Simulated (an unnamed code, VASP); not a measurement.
**ScAlN2: VASP beside the unnamed code**

```
Sc Al N
1.0
    -3.46016    0.00000    0.00000
     0.00000    6.16183    0.03262
     1.73008   -3.10998   -4.30894
Sc Al N
2 2 4
Direct
  0.02531 0.35575 0.05062
  0.78369 0.45323 0.56738
  0.53482 0.87239 0.06964
  0.27414 0.93659 0.54828
  0.77303 0.09259 0.54606
  0.28254 0.63438 0.56508
  0.52649 0.17466 0.05299
  0.03597 0.71641 0.07195
```

Alike in both runs: functional PBEsol; k mesh 6 × 6 × 6; occupations gaussian, width 0.1 eV; no spin polarisation.

The unnamed code relaxed the structure, and its values are those at the end. VASP's run is a single point on that final structure, the one shown.

```csv
,VASP,unnamed code
version,VASP 6.6.1,unnamed code
potentials or method,"VASP PAW PBE potentials, release 64 (Sc_sv, Al, N), cutoff 520 eV","scalar-relativistic, plane waves, PAW"
valence electrons in the cell,48,48
```

```tsv
	VASP	unnamed code	unnamed code less VASP
gap on the k mesh at the Fermi level (eV)	1.40	1.42	+0.020
least direct gap on the mesh (eV)	2.45	2.45	0.000
pressure (GPa)	0.6	0.1	-0.53
rms of the force components (eV/Å)	0.031	0.016	-0.0143
```

VASP's potentials were made for PBE, not for PBEsol, and the unnamed code warns of the same on its side. With one functional, cell and mesh, what is left measures potentials, basis and numerics.

Cost of the runs:

- unnamed code: 29 s of wall time on 4 threads of an Intel Xeon 6975P-C (Granite Rapids), started by `dft run input.yaml --threads 4 --pin off --max-ram 12288MiB --backend cpu --events-out ev --progress --plain --runs-dir out`.

Each time is that of a single run on a shared host, so it is rough. The unnamed code's time covers its whole relaxation, of 11 steps. The unnamed code was a development build. These times show the scale of the cost.
